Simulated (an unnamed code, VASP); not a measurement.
**Nb: VASP beside the unnamed code**

File INCAR:

```
SYSTEM = Nb
PREC = Accurate
ENCUT = 500
EDIFF = 1E-6
ISMEAR = 0
SIGMA = 0.1
LREAL = .False.
LASPH = .True.
NELM = 200
ALGO = Normal
ISIF = 2
LWAVE = .False.
LCHARG = .False.
MAGMOM = 0 0 0
LORBIT = 11
LSORBIT = .True.
GGA_COMPAT = .False.
LORBMOM = .True.
LMAXMIX = 4
GGA = PE
NBANDS = 24
```

The input KPOINTS:

```
regular mesh
0
Gamma
  18 18 18
  0 0 0
```

Contents of POSCAR:

```
Nb
1.0
   -1.6720473643      1.6720473643      1.6720473643
    1.6720473643     -1.6720473643      1.6720473643
    1.6720473643      1.6720473643     -1.6720473643
Nb
1
Direct
    0.0000000000      0.0000000000      0.0000000000
```

Input for the unnamed code:

```yaml
crystal:
  lattice:
    - [-1.6720473643, 1.6720473643, 1.6720473643]
    - [1.6720473643, -1.6720473643, 1.6720473643]
    - [1.6720473643, 1.6720473643, -1.6720473643]
  atoms:
    - { symbol: Nb, position: [0.0, 0.0, 0.0] }
basis:
  ecutwfc: 420
kpoints:
  mp_grid: { grid: [18, 18, 18] }
hamiltonian:
  xc: pbe
  pseudopotentials: { kind: paw_fr }
scf:
  occupations: { method: gaussian, width: 0.1 }
output:
  forces: true
  stress: true
  eigenvalues: true
magnetization:
  noncollinear: true
  spin_orbit: true
```

Alike in both runs: task single point; functional PBE; k mesh 18 × 18 × 18; occupations gaussian, width 0.1 eV; non-collinear spin, spin-orbit coupling.

|  | VASP | unnamed code |
| --- | --- | --- |
| version | VASP 6.6.1 | unnamed code |
| potentials or method | VASP PAW PBE potentials, release 64 (Nb_sv) | plane waves, PAW |
| plane-wave cutoff (eV) | 500 | 420 |
| valence electrons in the cell | 13 | 13 |

The unnamed code gave:

| Item | Value |
| --- | --- |
| pressure (GPa) | -4.7 |

**Question.** What did VASP give for the same quantities?

**Answer.** Pressure (GPa): -5.1.

How long it took:

- unnamed code: 17 s of wall time on 1 thread of an Arm Neoverse N1, started by `dft run input.yaml --threads 1 --pin off --max-ram 3072MiB --backend cpu --events-out ev --progress --plain --runs-dir out`.

Each run was timed once on a host shared with other jobs, which can slow it. A run may also have computed things that aren't shown. The unnamed code was a development build. These times show the scale of the cost.
